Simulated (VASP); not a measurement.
Input of a VASP 6.6.1 run:

Contents of INCAR:

```
PREC = Accurate ; ENCUT = 520
EDIFF = 1E-8 ; ISMEAR = -1
SIGMA = 0.05 ; LREAL = False
LASPH = True ; NELM = 60
ALGO = Normal ; ISIF = 2
LWAVE = False ; LCHARG = False
GGA = PS ; LEFG = True
NBANDS = 18
```

File KPOINTS:

```
regular mesh
0
Gamma
  9 9 9
```

File POSCAR:

```
ScZn
1.0
    3.3340186900      0.0000000000      0.0000000000
    0.0000000000      3.3340186900      0.0000000000
    0.0000000000      0.0000000000      3.3340186900
Sc Zn
1 1
Direct
   -0.0750000000     -0.0750000000     -0.0750000000
    0.5750000000      0.5750000000      0.5750000000
```

Potentials or basis: VASP PAW PBE potentials, release 64 (Sc_sv, Zn).

Launch:

```console
$ cat potpaw_PBE.64/Sc_sv/POTCAR potpaw_PBE.64/Zn/POTCAR > POTCAR
$ mpirun -np 1 vasp_std > vasp.out
```

Problem. Predict the pressure.

Solution. 19.9 GPa.

Problem. Estimate the largest force.

Solution. 8.339 eV/Å.

Forces in eV/Å, atoms in the order of the input:
```
Sc   4.815  4.815  4.815
Zn  -4.815 -4.815 -4.815
```

Caveat: the cell differs from its parent crystal (shortest bond scaled by 0.7); without QUAD_EFG the Cq values of the log hold for a quadrupole moment of 1 mb, not for the nuclei; the PAW data sets were made with another functional, which shifts forces and pressure a little.

Time and hardware: the VASP run behind this (2 atoms in its input) took 56 s on one MPI rank of Intel Xeon 6975P-C (Granite Rapids). The host was shared, so the time is rough.
